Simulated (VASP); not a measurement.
Wanted: the native input for a VASP 6.6.1 run.

```
Task                   : single point
Functional             : PBEsol
Potentials or basis    : VASP PAW PBE potentials, release 64 (Al, Ru_pv)
Cutoff                 : 520 eV
k mesh                 : 10 × 10 × 12
Occupations            : gaussian, width 0.1 eV
Spin                   : no spin polarisation
Dipole correction      : no
Further INCAR settings : ALGO = Fast; EDIFF = 1e-07; NBANDS = 17
```

The structure of Al2Ru lies in POSCAR:

```
Al2Ru
1.0
   -1.5807629707      1.5969807111      4.2558240651
    1.5463810982     -1.5467208207      4.2245396220
    1.5614469953      1.5274048453     -4.2372475064
Al Ru
2 1
Direct
    0.6367552543      0.6869735162      0.0161113137
    0.3120922035      0.3647170365      0.0264437770
    0.0003896391     -0.0061878737      0.0201273540
```

This cell differs from its parent crystal: atoms moved at random and the cell strained at random.

The input as run:

INCAR

```
SYSTEM = Al2Ru
PREC = Accurate
ENCUT = 520
EDIFF = 1E-7
ISMEAR = 0
SIGMA = 0.1
LREAL = .FALSE.
LASPH = .TRUE.
NELM = 60
ALGO = Fast
ISIF = 2
LWAVE = .FALSE.
LCHARG = .FALSE.
GGA = PS
NBANDS = 17
```

KPOINTS

```
Automatic mesh
0
G
  10 10 12
  0 0 0
```

Potentials or basis: VASP PAW PBE potentials, release 64 (Al, Ru_pv).

Run with:

```console
$ cat potpaw_PBE.64/Al/POTCAR potpaw_PBE.64/Ru_pv/POTCAR > POTCAR
$ mpirun -np 1 vasp_std > vasp.out
```

Results of the run:

```json
{
  "Pressure": "-0.4 GPa",
  "Largest force": "1.066 eV/Å",
  "Band gap on the k mesh": "zero (bands 10 and 11 overlap by 0.01 eV)"
}
```

Caveat: the cell differs from its parent crystal (atoms moved at random and the cell strained at random); the stress differs along the axes, from -5 to 2 GPa; the PAW data sets were made with another functional, which shifts forces and pressure a little.

Run time: 19 min on 1 thread of Intel Xeon 8259CL, on a shared host, peak memory 0.54 GiB.
